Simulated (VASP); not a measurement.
Wanted: the native input for a VASP 6.6.1 run.

```yaml
Task: single point
Functional: PBE
Dispersion: D3(BJ)
Potentials_or_basis: VASP PAW PBE potentials, release 64 (Mo_sv, Se)
Cutoff: 400 eV
k_mesh: 15 × 15 × 1
Occupations: gaussian, width 0.1 eV
Spin: no spin polarisation
Dipole_correction: yes
Further_INCAR_settings: ALGO = Normal; EDIFF = 1e-06; NBANDS = 20; NELMDL = -8
```

The structure of MoSe2 lies in POSCAR:

```
MoSe2
1.0
    3.2340000000      0.0000000000      0.0000000000
   -1.6170000000      2.8007261559      0.0000000000
    0.0000000000      0.0000000000     32.0000000000
Mo Se
1 2
Direct
    0.0000000000      0.0000000000      0.5000000000
    0.3333333333      0.6666666667      0.5542500000
    0.6666666667      0.3333333333      0.4457500000
```

One way to write it, as run:

INCAR

```
SYSTEM = MoSe2
PREC = Accurate
ENCUT = 400
EDIFF = 1E-6
ISMEAR = 0
SIGMA = 0.1
LREAL = .FALSE.
LASPH = .TRUE.
NELM = 120
ALGO = Normal
ISIF = 2
LWAVE = .FALSE.
LCHARG = .FALSE.
LDIPOL = .TRUE.
IDIPOL = 3
DIPOL = 0.5 0.5 0.500
GGA = PE
IVDW = 12
NBANDS = 20
GGA_COMPAT = .FALSE.
NELMDL = -8
```

KPOINTS

```
Automatic mesh
0
G
  15 15 1
  0 0 0
```

Potentials or basis: VASP PAW PBE potentials, release 64 (Mo_sv, Se).

Command:

```console
$ cat potpaw_PBE.64/Mo_sv/POTCAR potpaw_PBE.64/Se/POTCAR > POTCAR
$ mpirun -np 1 vasp_std > vasp.out
```

It gave:

```json
{
 "Largest force": "0.037 eV/Å",
 "Band gap on the k mesh": "zero (bands 13 and 14 overlap by 0.30 eV)",
 "Dispersion energy per atom": "-0.354 eV"
}
```

It took 2.7 min on 1 thread of Intel Xeon 8481C (shared host), peak memory 0.38 GiB.
